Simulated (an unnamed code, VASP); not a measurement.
One calculation of ScAuC2N2, two programs

```
Sc C Au N
1.0
     4.74650    0.00000    0.00000
    -0.57434    4.74989    0.00000
    -1.00785   -1.21788    6.78267
Sc C Au N
1 2 1 2
Direct
  0.50000 0.50000 0.50000
  0.18408 0.18408 0.81592
  0.81592 0.81592 0.18408
  0.00000 0.00000 0.00000
  0.29643 0.29643 0.70357
  0.70357 0.70357 0.29643
```

Alike in both runs: task single point; functional PBE; k mesh 4 × 4 × 4; occupations gaussian, width 0.1 eV; no spin polarisation.

```csv
,VASP,unnamed code
version,VASP 6.6.1,unnamed code
potentials or method,"VASP PAW PBE potentials, release 64 (Sc_sv, C, Au, N)","scalar-relativistic, plane waves, PAW"
plane-wave cutoff (eV),520,420
valence electrons in the cell,40,48
```

|  | VASP | unnamed code | unnamed code less VASP |
| --- | --- | --- | --- |
| gap on the k mesh at the Fermi level (eV) | none | none | - |
| pressure (GPa) | 1.1 | 0.8 | -0.27 |
| traceless stress, the component that is largest in VASP (GPa) | -3.63 | -3.26 | +0.370 |
| rms of the force components (eV/Å) | 0.742 | 0.596 | -0.1458 |

Atom by atom the forces differ by 0.164 eV/Å (rms over components). A gap of «none» marks a metal or a gap that the smearing closes. VASP's potentials hold 40 valence electrons a cell and the unnamed code's 48, so a difference there can come from the potentials and not from the codes.

Neither program's run includes spin-orbit coupling. Noted on VASP's run: the standard files for N, O and F lose accuracy on very short bonds.

Time and hardware:

|  | VASP | unnamed code |
| --- | --- | --- |
| wall time | not given | 6.5 s |
| run on | 1 core | 1 thread |
| processor | virtual AMD Turin | AMD EPYC 7R13 (Zen 3) |
| launch command | `mpirun -np 1 vasp_std > vasp.out` | `dft run input.yaml --threads 1 --pin off --max-ram 2560MiB --backend cpu --events-out ev --progress --plain --runs-dir out` |

Each time is that of a single run on a shared host, so it is rough. A time includes anything else that the run computed. The unnamed code was a development build.
